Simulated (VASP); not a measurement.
Si2Sn:

```xyz
6
Lattice="5.5021 0.0000 0.0000 -2.7510 4.7649 0.0000 0.0000 0.0000 4.5856" Properties=species:S:1:pos:R:3 pbc="T T T"
Si    0.0000    0.0000    2.2928
Si    0.7182    1.2440    0.0000
Si   -2.0328    3.5210    0.0000
Si    4.0657    0.0000    0.0000
Sn    2.7510    1.5883    2.2928
Sn    0.0000    3.1766    2.2928
```

| Item | Value |
| --- | --- |
| Program | VASP 6.6.1 |
| Task | relaxation of cell and atoms |
| Functional | PBE |
| Potentials or basis | VASP PAW PBE potentials, release 64 (Si, Sn_d) |
| Cutoff | 600 eV |
| k mesh | 12 × 12 × 8 |
| Occupations | gaussian, width 0.1 eV |
| Spin | no spin polarisation |

At the start: pressure 0.3 GPa; volume 20.04 Å³/atom.

Q: How do energy, volume and symmetry change on relaxing?

A: Over 9 steps the energy falls by 17.2 meV/atom and the volume is 20.55 Å³/atom (+2.6 %); space group P-62m (No. 189, to 0.1 Å) before and after.

The path:
```csv
step,energy change (eV),largest force (eV/Å),pressure (GPa),volume (Å³)
1,0.0000,0.0625,0.27,120.22
2,-0.0556,0.2391,0.07,120.76
3,-0.0670,0.3900,-0.04,121.09
4,-0.0880,0.2438,0.36,121.15
5,-0.0968,0.0635,0.82,121.20
6,-0.1030,0.0327,-0.23,123.74
7,-0.1032,0.0375,-0.09,123.36
8,-0.1034,0.0134,0.02,123.30
9,-0.1034,0.0006,0.00,123.31
```

Final structure:
```yaml
crystal:
  lattice:
    - [5.69188, 0.00000, 0.00000]
    - [-2.84594, 4.92931, 0.00000]
    - [0.00000, 0.00000, 4.39506]
  atoms:
    - { symbol: Si, position: [0.00000, 0.00000, 0.50000] }
    - { symbol: Si, position: [0.25214, 0.25214, 0.00000] }
    - { symbol: Si, position: [0.00000, 0.74786, 0.00000] }
    - { symbol: Si, position: [0.74786, 0.00000, 0.00000] }
    - { symbol: Sn, position: [0.66667, 0.33333, 0.50000] }
    - { symbol: Sn, position: [0.33333, 0.66667, 0.50000] }
```

Timing: the PBE cell relaxation behind this (6 atoms in its input) took 16 min on one MPI rank of Intel Xeon 6975P-C (Granite Rapids). Command: `mpirun -np 1 vasp_std > vasp.out`. The host was shared, so the time is rough.
